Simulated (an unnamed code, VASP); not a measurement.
Hf3F: VASP beside the unnamed code

The input INCAR:

```
ALGO     = Normal         # electronic algorithm
AMIX     = 0.1          
AMIX_MAG = 0.4          
BMIX     = 1E-4         
BMIX_MAG = 1E-4         
DIPOL    = 0.5 0.5 0.345
EDIFF    = 1E-6           # SCF threshold, eV
ENCUT    = 640            # plane-wave cutoff, eV
GGA      = CA             # functional
GGA_COMPAT= False        
IDIPOL   = 3            
ISIF     = 2              # what is computed and relaxed
ISMEAR   = 0              # smearing method
KPAR     = 4            
LASPH    = True           # aspherical terms in the spheres
LCHARG   = False          # write CHGCAR
LDIPOL   = True         
LREAL    = False          # projectors in reciprocal space
LWAVE    = False          # write WAVECAR
NBANDS   = 26             # bands
NELM     = 300            # most SCF steps
NELMDL   = -8           
PREC     = Accurate       # precision mode
SIGMA    = 0.1            # smearing width, eV
```

File KPOINTS:

```
k-points
0
Gamma
  9 9 1
```

POSCAR

```
Hf3F
1.0
    3.0829071749      0.0000000000      0.0000000000
    0.0000000000      3.0829071749      0.0000000000
    0.0000000000      0.0000000000     21.0927836031
Hf F
3 1
Direct
    0.5000000000      0.5000000000      0.1896383178
    0.0000000000      0.0000000000      0.2867330108
    0.5000000000      0.5000000000      0.3836754672
    0.6250000000      0.6250000000      0.5197409602
```

Input for the unnamed code:

```yaml
crystal:
  lattice:
    - [3.0829071749, 0.0, 0.0]
    - [0.0, 3.0829071749, 0.0]
    - [0.0, 0.0, 21.0927836031]
  atoms:
    - { symbol: Hf, position: [0.5, 0.5, 0.1896383178] }
    - { symbol: Hf, position: [0.0, 0.0, 0.2867330108] }
    - { symbol: Hf, position: [0.5, 0.5, 0.3836754672] }
    - { symbol: F, position: [0.625, 0.625, 0.5197409602] }
basis:
  ecutwfc: 420
kpoints:
  mp_grid: { grid: [9, 9, 1] }
hamiltonian:
  xc: lda
scf:
  occupations: { method: gaussian, width: 0.1 }
output:
  forces: true
  eigenvalues: true
efield:
  axis: 3
  dipole_correction: true
  ramp_width: 0.04
```

Alike in both runs: task single point; functional LDA; k mesh 9 × 9 × 1; occupations gaussian, width 0.1 eV; no spin polarisation.

|  | VASP | unnamed code |
| --- | --- | --- |
| version | VASP 6.6.1 | unnamed code |
| potentials or method | VASP PAW LDA potentials, release 64 (Hf_pv, F) | scalar-relativistic, plane waves, PAW |
| plane-wave cutoff (eV) | 640 | 420 |
| valence electrons in the cell | 37 | 85 |

|  | VASP | unnamed code | unnamed code less VASP |
| --- | --- | --- | --- |
| gap on the k mesh at the Fermi level (eV) | none | none | - |
| rms of the force components (eV/Å) | 1.201 | 1.205 | +0.0037 |

LDA's correlation is that of Perdew and Zunger in VASP and of Perdew and Wang (1992) in the unnamed code. Atom by atom the forces differ by 0.004 eV/Å (rms over components). A gap of «none» marks a metal or a gap that the smearing closes. VASP's potentials hold 37 valence electrons a cell and the unnamed code's 85, so a difference there can come from the potentials and not from the codes.

Spin-orbit coupling is off throughout.

Cost of the runs:

|  | VASP | unnamed code |
| --- | --- | --- |
| wall time | not given | 37 s |
| run on | 4 cores (one MPI rank each) | 1 thread |
| processor | AMD EPYC 7R43 (Zen 3) | AMD EPYC 7R43 (Zen 3) |
| launch command | `mpirun -np 4 vasp_std > vasp.out` | `dft run input.yaml --threads 1 --pin off --max-ram 3072MiB --backend cpu --events-out ev --progress --plain --runs-dir out` |

Each run was timed once on a shared host, so it is rough. A time includes anything else that the run computed. The unnamed code was a development build.
